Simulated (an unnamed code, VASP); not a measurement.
**Ti2SiGe2: VASP beside the unnamed code**

```
Ti Si Ge
1.0
     3.55792    0.00000    0.00000
    -1.77896    3.08125    0.00000
     0.00000    0.00000    7.90540
Ti Si Ge
2 1 2
Direct
  0.33333 0.66667 0.00000
  0.66667 0.33333 0.00000
  0.00000 0.00000 0.00000
  0.00000 0.00000 0.31985
  0.00000 0.00000 0.68015
```

Alike in both runs: task relaxation of cell and atoms; functional PBE; k mesh 6 × 6 × 2; occupations gaussian, width 0.1 eV; no spin polarisation.

|  | VASP | unnamed code |
| --- | --- | --- |
| version | VASP 6.6.1 | unnamed code |
| potentials or method | VASP PAW PBE potentials, release 64 (Ti_sv, Si, Ge_d), cutoff 600 eV | scalar-relativistic, plane waves, PAW |
| valence electrons in the cell | 56 | 56 |

```tsv
	VASP	unnamed code	unnamed code less VASP
gap on the k mesh at the Fermi level, each at its own relaxed structure (eV)	none	none	-
relaxed volume (Å³/atom)	27.15	27.55	+0.397
relaxed cell length with the largest relative difference (Å)	8.031	8.107	+0.0760
```

A gap of «none» marks a metal or a gap that the smearing closes.

The k mesh is coarse, so the values compare programs but aren't converged. Noted on VASP's run: the volume moved by over 15 %.

How long it took:

- unnamed code: 35 s of wall time on 1 thread of an Arm Neoverse V2, started by `dft run input.yaml --threads 1 --pin off --max-ram 2560MiB --backend cpu --events-out ev --progress --plain --runs-dir out`.

Each run was timed once on a shared host, so it is rough. The unnamed code's time covers its whole relaxation, of 11 steps. The unnamed code was a development build.
